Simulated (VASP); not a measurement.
# Na4PrF in VASP: further runs, part 2 of 2

VASP 6.6.1.

### Step 3. Single point, PBE

This run uses another cell than the first one, of 29.58 Å³/atom.

The input, INCAR:

```
PREC = Accurate
ENCUT = 600
EDIFF = 1E-6
ISMEAR = 0
SIGMA = 0.1
LREAL = False
LASPH = True
NELM = 200
ALGO = Normal
ISIF = 2
LWAVE = False
LCHARG = True
GGA = PE
LELF = True
LVHAR = True
NBANDS = 33
GGA_COMPAT = False
LMAXMIX = 6
```

The input, KPOINTS:

```
regular mesh
0
Gamma
  8 8 4
```

The input, POSCAR:

```
Na4PrF
1.0
    4.5971924285      0.0000000000      0.0000000000
    0.0000000000      4.5971924285      0.0000000000
    0.0000000000      0.0000000000      8.3970136119
Na Pr F
4 1 1
Direct
    0.0000000000      0.0000000000      0.7143088435
    0.0000000000      0.0000000000      0.2856911565
    0.5000000000      0.0000000000      0.0000000000
    0.0000000000      0.5000000000      0.0000000000
    0.5000000000      0.5000000000      0.5000000000
    0.0000000000      0.0000000000      0.0000000000
```

Potentials or basis: VASP PAW PBE potentials, release 64 (Na_pv, Pr, F).

Run with:

```sh
cat potpaw_PBE.64/Na_pv/POTCAR potpaw_PBE.64/Pr/POTCAR potpaw_PBE.64/F/POTCAR > POTCAR
mpirun -np 1 vasp_std > vasp.out
```

OUTCAR:

```text
PREC = Accurate
   ENCUT = 600
   EDIFF = 1E-6
   ISMEAR = 0
   LREAL = False
   LASPH = True
   NELM = 200
   ISIF = 2
   GGA = PE

 ion  position               nearest neighbor table
   1  0.000  0.000  0.714-
   2  0.000  0.000  0.286-
   3  0.500  0.000  0.000-   6 2.30   6 2.30
   4  0.000  0.500  0.000-   6 2.30   6 2.30
   5  0.500  0.500  0.500-
   6  0.000  0.000  0.000-   3 2.30   4 2.30   4 2.30   3 2.30

  LATTYP: Found a simple tetragonal cell.
 ALAT       =     4.5971924285
 C/A-ratio  =     1.8265525628

  Lattice vectors:

 A1 = (   4.5971924285,   0.0000000000,   0.0000000000)
 A2 = (   0.0000000000,   4.5971924285,   0.0000000000)
 A3 = (   0.0000000000,   0.0000000000,   8.3970136119)

Analysis of symmetry for initial positions (statically):
=====================================================================
 Subroutine PRICEL returns:
 Original cell was already a primitive cell.

 Routine SETGRP: Setting up the symmetry group for a
 simple tetragonal supercell.

 Subroutine GETGRP returns: Found 16 space group operations
 (whereof 16 operations were pure point group operations)
 out of a pool of 16 trial point group operations.

The static configuration has the point symmetry D_4h.

Analysis of symmetry for dynamics (positions and initial velocities):
=====================================================================
 Subroutine PRICEL returns:
 Original cell was already a primitive cell.

 Routine SETGRP: Setting up the symmetry group for a
 simple tetragonal supercell.

 Subroutine GETGRP returns: Found 16 space group operations
 (whereof 16 operations were pure point group operations)
 out of a pool of 16 trial point group operations.

The dynamic configuration has the point symmetry D_4h.

 Subroutine INISYM returns: Found 16 space group operations
 (whereof 16 operations are pure point group operations),
 and found     1 'primitive' translations

----------------------------------------------------------------------------------------

                                     Primitive cell

  volume of cell :     177.4640

  direct lattice vectors                    reciprocal lattice vectors
     4.597192428  0.000000000  0.000000000     0.217524068  0.000000000  0.000000000
     0.000000000  4.597192428  0.000000000     0.000000000  0.217524068  0.000000000
     0.000000000  0.000000000  8.397013612     0.000000000  0.000000000  0.119089958

  length of vectors
     4.597192428  4.597192428  8.397013612     0.217524068  0.217524068  0.119089958

  position of ions in fractional coordinates (direct lattice)
     0.000000000  0.000000000  0.714308843
     0.000000000  0.000000000  0.285691157
     0.500000000  0.000000000  0.000000000
     0.000000000  0.500000000  0.000000000
     0.500000000  0.500000000  0.500000000
     0.000000000  0.000000000  0.000000000

  ion indices of the primitive-cell ions
[... 27 lines left out ...]
     0.000000000  0.000000000  0.000000000

 Subroutine IBZKPT returns following result:
 ===========================================

 Found     45 irreducible k-points:

 Following reciprocal coordinates:
            Coordinates               Weight
  0.000000  0.000000  0.000000      1.000000
  0.125000  0.000000  0.000000      4.000000
  0.250000  0.000000  0.000000      4.000000
  0.375000  0.000000  0.000000      4.000000
  0.500000  0.000000  0.000000      2.000000
  0.125000  0.125000  0.000000      4.000000
[... 16 lines left out ...]
  0.375000  0.125000  0.250000     16.000000
  0.500000  0.125000  0.250000      8.000000
 [... further k-points ...]
   k-points           NKPTS =     45   k-points in BZ     NKDIM =     45   number of bands    NBANDS=     33
   number of dos      NEDOS =    301   number of ions     NIONS =      6
   total plane-waves  NPLWV = 112000
   dimension x,y,z NGX =    40 NGY =   40 NGZ =   70
   dimension x,y,z NGXF=    80 NGYF=   80 NGZF=  140
   ions per type =               4   1   1
   NGX,Y,Z   is equivalent  to a cutoff of  14.46, 14.46, 13.86 a.u.
   NGXF,Y,Z  is equivalent  to a cutoff of  28.93, 28.93, 27.72 a.u.
 SYSTEM =  unknown system
   PREC   = accura    normal or accurate (medium, high low for compatibility)
   ISTART =      0    job   : 0-new  1-cont  2-samecut
   ICHARG =      2    charge: 1-file 2-atom 10-const
   ISPIN  =      1    spin polarized calculation?
   LNONCOLLINEAR =      F non collinear calculations
   LSORBIT =      F    spin-orbit coupling
   LASPH  =      T    aspherical Exc in radial PAW
   ENCUT  =  600.0 eV  44.10 Ry    6.64 a.u.   9.18  9.18 16.77*2*pi/ulx,y,z
   NELM   =    200;   NELMIN=  2; NELMDL= -5     # of ELM steps
   EDIFF  = 0.1E-05   stopping-criterion for ELM
   LREAL  =      F    real-space projection
   EDIFFG = 0.1E-04   stopping-criterion for IOM
   NSW    =      0    number of steps for IOM
   IBRION =     -1    ionic relax: 0-MD 1-quasi-New 2-CG
   NFREE  =      0    steps in history (QN), initial steepest desc. (CG)
   ISIF   =      2    stress and relaxation
   ISYM   =      2    0-nonsym 1-usesym 2-fastsym
   POTIM  = 0.5000    time-step for ionic-motion
   TEBEG  =    0.0;   TEEND  =   0.0 temperature during run
   PSTRESS=    0.0 pullay stress
   NELECT =      48.0000    total number of electrons
   NUPDOWN=      -1.0000    fix difference up-down
   EMIN   =  10.00;   EMAX   =-10.00  energy-range for DOS
   EFERMI =   0.00;   METHOD = LEGACY
   ISMEAR =     0;   SIGMA  =   0.10  broadening in eV -4-tet -1-fermi 0-gaus
   EFERMI_NEDOS =   21; number of points for ismear=-14 and -15
   IALGO  =     38    algorithm
   IMIX   =      4    mixing-type and parameters
     AMIX     =   0.40;   BMIX     =  1.00
     AMIX_MAG =   1.60;   BMIX_MAG =  1.00
  volume/ion in A,a.u.               =      29.58       199.60
  Fermi-wavevector in a.u.,A,eV,Ry     =   1.058730  2.000709 15.250892  1.120909
  Thomas-Fermi vector in A             =   2.194050
   LORBIT       =      0    0 simple, 1 ext, 2 COOP (PROOUT), +10 PAW based schemes
   GGA     = PE    functional components
   LHFCALC =     F    Hartree Fock is set to
   AEXX    =    0.0000 exact exchange contribution
   IVDW    =     0    specifies the selected vdW correction
   LEPSILON=     F    determine dielectric tensor
   LRPA    =     F    only Hartree local field effects (RPA)
 non-spin polarized calculation
 Gauss-broadening in eV      SIGMA  =   0.10
  energy-cutoff  :      600.00
  volume of cell :      177.46
 maximum number of plane-waves:      5954
 NGX is ok and might be reduce to    40
   NGX = 19   NGY = 19   NGZ = 33

 number of electron      48.0000031 magnetization

 Free energy of the ion-electron system (eV)
  ---------------------------------------------------
  ext. energy  EPLUGINS =         0.00000000
  ---------------------------------------------------
  free energy    TOTEN  =       -15.12915776 eV

  energy without entropy =      -14.89538122  energy(sigma->0) =      -15.01226949

 E-fermi :   1.8000     XC(G=0):  -7.5593

 val. band max:        1.7996507877   @ k =   0.5000   0.5000   0.0000
 cond. band min:       1.8082716503   @ k =   0.2500   0.2500   0.5000
 fundamental gap:      0.0086208626
 Fermi energy:         1.7999638722

 k-point     1 :       0.0000    0.0000    0.0000
  band No.  band energies     occupation
      1     -34.6968      2.00000
      2     -23.0683      2.00000
      3     -23.0683      2.00000
      4     -23.0462      2.00000
      5     -23.0278      2.00000
      6     -22.9785      2.00000
[... 853 lines left out ...]
     32       2.5408      0.00000
     33       2.9139      0.00000

 [... further k-points ...]

------------------------ aborting loop because EDIFF is reached ----------------------------------------

  FORCE on cell =-STRESS in cart. coord.  units (eV):
  Direction    XX          YY          ZZ          XY          YZ          ZX
  --------------------------------------------------------------------------------------
  -------------------------------------------------------------------------------------
  Total        0.5372866      0.5372866      0.5365089      0.0000000      0.0000000      0.0000000
  in kB        4.8507216      4.8507216      4.8437008      0.0000000      0.0000000      0.0000000
  external PRESSURE =       4.8483814 kB  Pullay stress =       0.0000000 kB

 VOLUME and BASIS-vectors are now :
 -----------------------------------------------------------------------------
  energy-cutoff  :      600.00
  volume of cell :      177.46
      direct lattice vectors                 reciprocal lattice vectors
     4.597192428  0.000000000  0.000000000     0.217524068  0.000000000  0.000000000
     0.000000000  4.597192428  0.000000000     0.000000000  0.217524068  0.000000000
     0.000000000  0.000000000  8.397013612     0.000000000  0.000000000  0.119089958

 POSITION                                       TOTAL-FORCE (eV/Angst)
 -----------------------------------------------------------------------------------
      0.00000      0.00000      5.99806         0.000000      0.000000      0.055383
      0.00000      0.00000      2.39895        -0.000000     -0.000000     -0.055383
      2.29860      0.00000      0.00000         0.000000      0.000000      0.000000
      0.00000      2.29860      0.00000         0.000000      0.000000      0.000000
      2.29860      2.29860      4.19851         0.000000      0.000000      0.000000
      0.00000      0.00000      0.00000         0.000000      0.000000      0.000000
 -----------------------------------------------------------------------------------
    total drift:                                0.000000      0.000000     -0.000000

  FREE ENERGIE OF THE ION-ELECTRON SYSTEM (eV)
  ---------------------------------------------------
  free  energy   TOTEN  =       -15.1291577643 eV

  energy  without entropy=      -14.8953812166  energy(sigma->0) =      -15.01226949
```

It took 18 min on 1 thread of AMD EPYC 7R13, shared host; peak memory 0.54 GiB.

Results:

```
Free energy            : -15.1292 eV
Pressure               : 0.5 GPa
Largest force          : 0.055 eV/Å
Band gap on the k mesh : zero (bands 24 and 25 overlap by 0.03 eV)
```

Forces on the atoms (eV/Å):
```
Na   0.000  0.000  0.055
Na   0.000  0.000 -0.055
Na   0.000  0.000  0.000
Na   0.000  0.000  0.000
Pr   0.000  0.000  0.000
F    0.000  0.000  0.000
```

Levels at points of the mesh, in eV from the Fermi level:
```csv
k point,band 20,band 21,band 22,band 23,band 24,band 25,band 26,band 27
"(0.00, 0.00, 0.00)",-5.95,-3.11,-1.00,-0.56,0.06,0.08,0.08,0.08
"(0.50, 0.00, 0.00)",-5.94,-1.42,-0.81,-0.33,0.03,0.05,0.06,0.06
"(0.50, 0.50, 0.00)",-6.00,-0.85,0.00,0.02,0.04,0.04,0.09,0.09
"(0.00, 0.00, 0.50)",-5.95,-2.76,-1.98,0.05,0.07,0.08,0.08,0.08
"(0.50, 0.00, 0.50)",-5.94,-1.23,-0.71,-0.51,-0.34,0.04,0.06,0.06
"(0.50, 0.50, 0.50)",-6.00,-0.81,0.01,0.04,0.04,0.08,0.08,0.09
```

Caveat: spin-orbit coupling is left out, which moves the levels of the heavy elements; the run has no spin polarisation; semilocal functionals describe open f shells poorly, which spoils levels, moments and volumes.
